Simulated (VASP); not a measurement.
# C (Fd-3m) in VASP: single point with r2SCAN

Aim: the single point of C with r2SCAN.

Program: VASP 6.6.1. These are calculated values, not measurements. Logs are shortened: lines on timing, memory, paths and dates and some standing lists are left out, and cuts for length are marked.

### 1 The cell of the first run

Symmetry: Fd-3m, No. 227, cubic system. Conventional cell: a = 3.560 Å, b = 3.560 Å, c = 3.560 Å, α = 90.00°, β = 90.00°, γ = 90.00°. C (site symmetry -43m) has 4 C at 1.54 Å within 2.1 Å.

### 2 Single point, r2SCAN

Contents of POSCAR:

```
C
1.0
    0.0000000000      1.7801505466      1.7801505466
    1.7801505466      0.0000000000      1.7801505466
    1.7801505466      1.7801505466      0.0000000000
C
2
Direct
    0.0000000000      0.0000000000      0.0000000000
    0.2500000000      0.2500000000      0.2500000000
```

Contents of INCAR.step1:

```
ALGO     = Normal         # electronic algorithm
EDIFF    = 1E-5           # SCF threshold, eV
ENCUT    = 660            # plane-wave cutoff, eV
GGA      = PE             # functional
GGA_COMPAT= False        
ISMEAR   = 0              # smearing method
LASPH    = True           # aspherical terms in the spheres
LCHARG   = False          # write CHGCAR
LREAL    = False          # projectors in reciprocal space
LWAVE    = True           # write WAVECAR
NBANDS   = 11             # bands
NELM     = 120            # most SCF steps
PREC     = Accurate       # precision mode
SIGMA    = 0.02           # smearing width, eV
```

Contents of INCAR.step2:

```
ALGO     = Normal         # electronic algorithm
EDIFF    = 1E-6           # SCF threshold, eV
ENCUT    = 660            # plane-wave cutoff, eV
GGA_COMPAT= False        
ISIF     = 2              # what is computed and relaxed
ISMEAR   = 0              # smearing method
ISTART   = 1            
LASPH    = True           # aspherical terms in the spheres
LCHARG   = False          # write CHGCAR
LMIXTAU  = True         
LREAL    = False          # projectors in reciprocal space
LWAVE    = False          # write WAVECAR
METAGGA  = R2SCAN         # meta-GGA
NBANDS   = 11             # bands
NELM     = 120            # most SCF steps
PREC     = Accurate       # precision mode
SIGMA    = 0.02           # smearing width, eV
```

Contents of KPOINTS:

```
k-points
0
Gamma
  12 12 12
```

Potentials or basis: VASP PAW PBE potentials, release 64 (C).

The run is started by

```bash
> cat potpaw_PBE.64/C/POTCAR > POTCAR
> cp INCAR.step1 INCAR
> mpirun -np 1 vasp_std > vasp.out
> cp INCAR.step2 INCAR
> mpirun -np 1 vasp_std > vasp.out
```

OUTCAR:

```text
EDIFF = 1E-6
   ENCUT = 660
   ISIF = 2
   ISMEAR = 0
   ISTART = 1
   LASPH = True
   LREAL = False
   METAGGA = R2SCAN
   NELM = 120
   PREC = Accurate

 ion  position               nearest neighbor table
   1  0.000  0.000  0.000-   2 1.54   2 1.54   2 1.54   2 1.54
   2  0.250  0.250  0.250-   1 1.54   1 1.54   1 1.54   1 1.54

  LATTYP: Found a face centered cubic cell.
 ALAT       =     3.5603010932

  Lattice vectors:

 A1 = (   0.0000000000,   1.7801505466,   1.7801505466)
 A2 = (   1.7801505466,   0.0000000000,   1.7801505466)
 A3 = (   1.7801505466,   1.7801505466,   0.0000000000)

Analysis of symmetry for initial positions (statically):
=====================================================================
 Subroutine PRICEL returns:
 Original cell was already a primitive cell.

 Routine SETGRP: Setting up the symmetry group for a
 face centered cubic supercell.

 Subroutine GETGRP returns: Found 48 space group operations
 (whereof 24 operations were pure point group operations)
 out of a pool of 48 trial point group operations.

The static configuration has the point symmetry T_d .
 The point group associated with its full space group is O_h .

Analysis of symmetry for dynamics (positions and initial velocities):
=====================================================================
 Subroutine PRICEL returns:
 Original cell was already a primitive cell.

 Routine SETGRP: Setting up the symmetry group for a
 face centered cubic supercell.

 Subroutine GETGRP returns: Found 48 space group operations
 (whereof 24 operations were pure point group operations)
 out of a pool of 48 trial point group operations.

The dynamic configuration has the point symmetry T_d .
 The point group associated with its full space group is O_h .

 Subroutine INISYM returns: Found 48 space group operations
 (whereof 24 operations are pure point group operations),
 and found     1 'primitive' translations

----------------------------------------------------------------------------------------

                                     Primitive cell

  volume of cell :      11.2824

  direct lattice vectors                    reciprocal lattice vectors
     0.000000000  1.780150547  1.780150547    -0.280875121  0.280875121  0.280875121
     1.780150547  0.000000000  1.780150547     0.280875121 -0.280875121  0.280875121
     1.780150547  1.780150547  0.000000000     0.280875121  0.280875121 -0.280875121

  length of vectors
     2.517513046  2.517513046  2.517513046     0.486489980  0.486489980  0.486489980

  position of ions in fractional coordinates (direct lattice)
     0.000000000  0.000000000  0.000000000
     0.250000000  0.250000000  0.250000000

  ion indices of the primitive-cell ions
   primitive index   ion index
                 1           1
                 2           2

----------------------------------------------------------------------------------------

 KPOINTS: k-points

Automatic generation of k-mesh.
 Grid dimensions read from file:
 generate k-points for:   12   12   12

 Generating k-lattice:

  Cartesian coordinates                     Fractional coordinates (reciprocal lattice)
    -0.023406260  0.023406260  0.023406260     0.083333333  0.000000000  0.000000000
     0.023406260 -0.023406260  0.023406260     0.000000000  0.083333333  0.000000000
     0.023406260  0.023406260 -0.023406260     0.000000000  0.000000000  0.083333333

  Length of vectors
     0.040540832  0.040540832  0.040540832

  Shift w.r.t. Gamma in fractional coordinates (k-lattice)
     0.000000000  0.000000000  0.000000000

 Subroutine IBZKPT returns following result:
 ===========================================

 Found     72 irreducible k-points:

 Following reciprocal coordinates:
            Coordinates               Weight
  0.000000  0.000000  0.000000      1.000000
  0.083333  0.000000  0.000000      8.000000
  0.166667  0.000000  0.000000      8.000000
  0.250000  0.000000  0.000000      8.000000
  0.333333  0.000000  0.000000      8.000000
  0.416667  0.000000  0.000000      8.000000
[... 16 lines left out ...]
  0.500000  0.166667  0.000000     24.000000
 -0.416667  0.166667  0.000000     24.000000
 [... further k-points ...]
   k-points           NKPTS =     72   k-points in BZ     NKDIM =     72   number of bands    NBANDS=     11
   number of dos      NEDOS =    301   number of ions     NIONS =      2
   total plane-waves  NPLWV =  13824
   dimension x,y,z NGX =    24 NGY =   24 NGZ =   24
   dimension x,y,z NGXF=    48 NGYF=   48 NGZF=   48
   ions per type =               2
   NGX,Y,Z   is equivalent  to a cutoff of  15.85, 15.85, 15.85 a.u.
   NGXF,Y,Z  is equivalent  to a cutoff of  31.70, 31.70, 31.70 a.u.
 SYSTEM =  unknown system
   PREC   = accura    normal or accurate (medium, high low for compatibility)
   ISTART =      1    job   : 0-new  1-cont  2-samecut
   ICHARG =      0    charge: 1-file 2-atom 10-const
   ISPIN  =      1    spin polarized calculation?
   LNONCOLLINEAR =      F non collinear calculations
   LSORBIT =      F    spin-orbit coupling
   LASPH  =      T    aspherical Exc in radial PAW
   ENCUT  =  660.0 eV  48.51 Ry    6.96 a.u.   5.27  5.27  5.27*2*pi/ulx,y,z
   NELM   =    120;   NELMIN=  2; NELMDL=  0     # of ELM steps
   EDIFF  = 0.1E-05   stopping-criterion for ELM
   LREAL  =      F    real-space projection
   EDIFFG = 0.1E-04   stopping-criterion for IOM
   NSW    =      0    number of steps for IOM
   IBRION =     -1    ionic relax: 0-MD 1-quasi-New 2-CG
   NFREE  =      0    steps in history (QN), initial steepest desc. (CG)
   ISIF   =      2    stress and relaxation
   ISYM   =      2    0-nonsym 1-usesym 2-fastsym
   POTIM  = 0.5000    time-step for ionic-motion
   TEBEG  =    0.0;   TEEND  =   0.0 temperature during run
   PSTRESS=    0.0 pullay stress
   NELECT =       8.0000    total number of electrons
   NUPDOWN=      -1.0000    fix difference up-down
   EMIN   =  10.00;   EMAX   =-10.00  energy-range for DOS
   EFERMI =   0.00;   METHOD = LEGACY
   ISMEAR =     0;   SIGMA  =   0.02  broadening in eV -4-tet -1-fermi 0-gaus
   EFERMI_NEDOS =   21; number of points for ismear=-14 and -15
   IALGO  =     38    algorithm
   IMIX   =      4    mixing-type and parameters
     AMIX     =   0.40;   BMIX     =  1.00
     AMIX_MAG =   1.60;   BMIX_MAG =  1.00
  volume/ion in A,a.u.               =       5.64        38.07
  Fermi-wavevector in a.u.,A,eV,Ry     =   1.459838  2.758694 28.995756  2.131128
  Thomas-Fermi vector in A             =   2.576358
   LORBIT       =      0    0 simple, 1 ext, 2 COOP (PROOUT), +10 PAW based schemes
   METAGGA = R2SCAN    functional components
   LHFCALC =     F    Hartree Fock is set to
   AEXX    =    0.0000 exact exchange contribution
   IVDW    =     0    specifies the selected vdW correction
   LEPSILON=     F    determine dielectric tensor
   LRPA    =     F    only Hartree local field effects (RPA)
 non-spin polarized calculation
 Gauss-broadening in eV      SIGMA  =   0.02
  energy-cutoff  :      660.00
  volume of cell :       11.28
 maximum number of plane-waves:       448
 NGX is ok and might be reduce to    24

 number of electron       8.0000000 magnetization

 Free energy of the ion-electron system (eV)
  ---------------------------------------------------
  ext. energy  EPLUGINS =         0.00000000
  ---------------------------------------------------
  free energy    TOTEN  =       -19.66915713 eV

  energy without entropy =      -19.66915713  energy(sigma->0) =      -19.66915713

 E-fermi :   9.9601     XC(G=0): -14.2866

 val. band max:        9.7886931219   @ k =   0.0000   0.0000   0.0000
 cond. band min:      14.1453080267   @ k =   0.3333   0.3333   0.0000
 fundamental gap:      4.3566149048
 Fermi energy:         9.9601171124

 k-point     1 :       0.0000    0.0000    0.0000
  band No.  band energies     occupation
      1     -12.9800      2.00000
      2       9.7887      2.00000
      3       9.7887      2.00000
      4       9.7887      2.00000
      5      15.6396      0.00000
      6      15.6396      0.00000
      7      15.6396      0.00000
      8      23.7357      0.00000
      9      30.2619      0.00000
     10      37.2386      0.00000
     11      37.2386      0.00000

 k-point     2 :       0.0833    0.0000    0.0000
  band No.  band energies     occupation
      1     -12.7787      2.00000
      2       8.4663      2.00000
      3       9.4416      2.00000
      4       9.4416      2.00000
      5      16.0945      0.00000
      6      16.0945      0.00000
      7      16.4138      0.00000
      8      23.9355      0.00000
      9      30.6062      0.00000
     10      35.1795      0.00000
     11      35.1795      0.00000

 k-point     3 :       0.1667    0.0000    0.0000
  band No.  band energies     occupation
      1     -12.1768      2.00000
      2       5.7636      2.00000
      3       8.6910      2.00000
      4       8.6910      2.00000
      5      17.0797      0.00000
      6      17.0797      0.00000
      7      17.5638      0.00000
      8      24.5100      0.00000
      9      31.3247      0.00000
     10      33.5336      0.00000
     11      33.5336      0.00000
[... 267 lines left out ...]
 k-point    23 :       0.5000    0.1667    0.0000
  band No.  band energies     occupation
      1      -6.9845      2.00000
      2      -2.9391      2.00000
      3       4.4601      2.00000
      4       5.5611      2.00000
      5      17.2546      0.00000
      6      21.1171      0.00000
      7      21.5989      0.00000
      8      24.9680      0.00000
      9      31.1734      0.00000
     10      35.0786      0.00000
     11      37.7145      0.00000

 k-point    24 :      -0.4167    0.1667    0.0000
  band No.  band energies     occupation
      1      -6.5556      2.00000
      2      -3.4593      2.00000
      3       3.9477      2.00000
      4       5.9617      2.00000
      5      17.7170      0.00000
      6      20.5880      0.00000
      7      21.5757      0.00000
      8      26.2401      0.00000
      9      30.4114      0.00000
     10      35.1216      0.00000
     11      35.8891      0.00000

 [... further k-points ...]

------------------------ aborting loop because EDIFF is reached ----------------------------------------

  FORCE on cell =-STRESS in cart. coord.  units (eV):
  Direction    XX          YY          ZZ          XY          YZ          ZX
  --------------------------------------------------------------------------------------
  -------------------------------------------------------------------------------------
  Total        0.0090782      0.0090782      0.0090782      0.0000000      0.0000000     -0.0000000
  in kB        1.2891715      1.2891715      1.2891715      0.0000000      0.0000000     -0.0000000
  external PRESSURE =       1.2891715 kB  Pullay stress =       0.0000000 kB

 VOLUME and BASIS-vectors are now :
 -----------------------------------------------------------------------------
  energy-cutoff  :      660.00
  volume of cell :       11.28
      direct lattice vectors                 reciprocal lattice vectors
     0.000000000  1.780150547  1.780150547    -0.280875121  0.280875121  0.280875121
     1.780150547  0.000000000  1.780150547     0.280875121 -0.280875121  0.280875121
     1.780150547  1.780150547  0.000000000     0.280875121  0.280875121 -0.280875121

 POSITION                                       TOTAL-FORCE (eV/Angst)
 -----------------------------------------------------------------------------------
      0.00000      0.00000      0.00000        -0.000000     -0.000000     -0.000000
      0.89008      0.89008      0.89008         0.000000      0.000000      0.000000
 -----------------------------------------------------------------------------------
    total drift:                               -0.000000      0.000000      0.000000

  FREE ENERGIE OF THE ION-ELECTRON SYSTEM (eV)
  ---------------------------------------------------
  free  energy   TOTEN  =       -19.6691571282 eV

  energy  without entropy=      -19.6691571282  energy(sigma->0) =      -19.66915713
```

Run time: 42 s. Hardware: 1 thread of Intel Xeon 8481C, shared host; peak memory 0.14 GiB.

Results:

* Free energy: -19.6692 eV
* Pressure: 0.1 GPa
* Band gap on the k mesh: 4.36 eV (least direct gap 5.85 eV)

Levels at points of the mesh, in eV from the valence-band top:
```
           k point  band 2  band 3  band 4  band 5  band 6  band 7
(0.00, 0.00, 0.00)    0.00    0.00    0.00    5.85    5.85    5.85
(0.50, 0.00, 0.00)  -14.11   -2.99   -2.99    8.90    8.90    9.20
(0.50, 0.50, 0.00)  -13.63   -6.69   -6.69    5.01    5.01   17.96
```

Caveat: the PAW data sets were made with another functional, which shifts forces and pressure a little. A k mesh can miss the band edges.
